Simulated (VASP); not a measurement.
Wanted: the native input for a VASP 6.6.1 run.

* Task: single point
* Functional: PBEsol
* Potentials or basis: VASP PAW PBE potentials, release 64 (Cs_sv)
* Cutoff: 500 eV
* k mesh: 10 × 10 × 10
* Occupations: gaussian, width 0.1 eV
* Spin: no spin polarisation
* Dipole correction: no
* Further INCAR settings: ALGO = Normal; EDIFF = 1e-06; NBANDS = 10

The structure of Cs lies in POSCAR:

```
Cs
1.0
   -2.9923262568      2.9923262568      2.9923262568
    2.9923262568     -2.9923262568      2.9923262568
    2.9923262568      2.9923262568     -2.9923262568
Cs
1
Direct
    0.0000000000      0.0000000000      0.0000000000
```

This cell differs from its parent crystal: Rb replaced by Cs, lengths x 1.065, strained.

The input as run:

INCAR

```
ALGO     = Normal         # electronic algorithm
EDIFF    = 1E-6           # SCF threshold, eV
ENCUT    = 500            # plane-wave cutoff, eV
GGA      = PS             # functional
GGA_COMPAT= F            
ISIF     = 2              # what is computed and relaxed
ISMEAR   = 0              # smearing method
LASPH    = T              # aspherical terms in the spheres
LCHARG   = F              # write CHGCAR
LREAL    = F              # projectors in reciprocal space
LWAVE    = F              # write WAVECAR
NBANDS   = 10             # bands
NELM     = 120            # most SCF steps
PREC     = Accurate       # precision mode
SIGMA    = 0.1            # smearing width, eV
```

KPOINTS

```
k-points
0
Gamma
  10 10 10
```

Potentials or basis: VASP PAW PBE potentials, release 64 (Cs_sv).

Launch:

```console
$ cat potpaw_PBE.64/Cs_sv/POTCAR > POTCAR
$ mpirun -np 1 vasp_std > vasp.out
```

It gave:

```yaml
Pressure: 0.0 GPa
Band_gap_on_the_k_mesh: zero (an odd number of electrons rules out a gap without spin polarisation)
```

Caveat: the cell differs from its parent crystal (Rb replaced by Cs, lengths x 1.065, strained); the PAW data sets were made with another functional, which shifts forces and pressure a little; spin-orbit coupling is left out, which moves the levels of the heavy elements.

Wall time 44 s on 1 thread of Intel Xeon 8481C, on a shared host, peak memory 0.24 GiB.
